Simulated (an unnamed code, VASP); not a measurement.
# PtS2: VASP beside the unnamed code

```
Pt S
1.0
     3.56401    0.00000    0.00000
    -1.78201    3.08652    0.00000
     0.00000    0.00000    5.13910
Pt S
1 2
Direct
  0.00000 0.00000 0.00000
  0.33333 0.66667 0.23752
  0.66667 0.33333 0.76248
```

Change from the starting cell: hydrostatic strain +0.3%.

Alike in both runs: task single point; functional PBE; k mesh 12 × 12 × 6; occupations fermi-dirac, width 0.02 eV; no spin polarisation.

|  | VASP | unnamed code |
| --- | --- | --- |
| version | VASP 6.6.1 | unnamed code |
| potentials or method | VASP PAW PBE potentials, release 64 (Pt_sv_GW, S) | plane waves, PAW |
| plane-wave cutoff (eV) | 570 | 420 |
| valence electrons in the cell | 30 | 30 |

```tsv
	VASP	unnamed code	unnamed code less VASP
pressure (GPa)	2.2	2.9	+0.75
traceless stress, the component that is largest in VASP (GPa)	-0.47	-0.56	-0.094
rms of the force components (eV/Å)	0.016	0.028	+0.0119
```

Atom by atom the forces differ by 0.012 eV/Å (rms over components).

Spin-orbit coupling is off throughout.
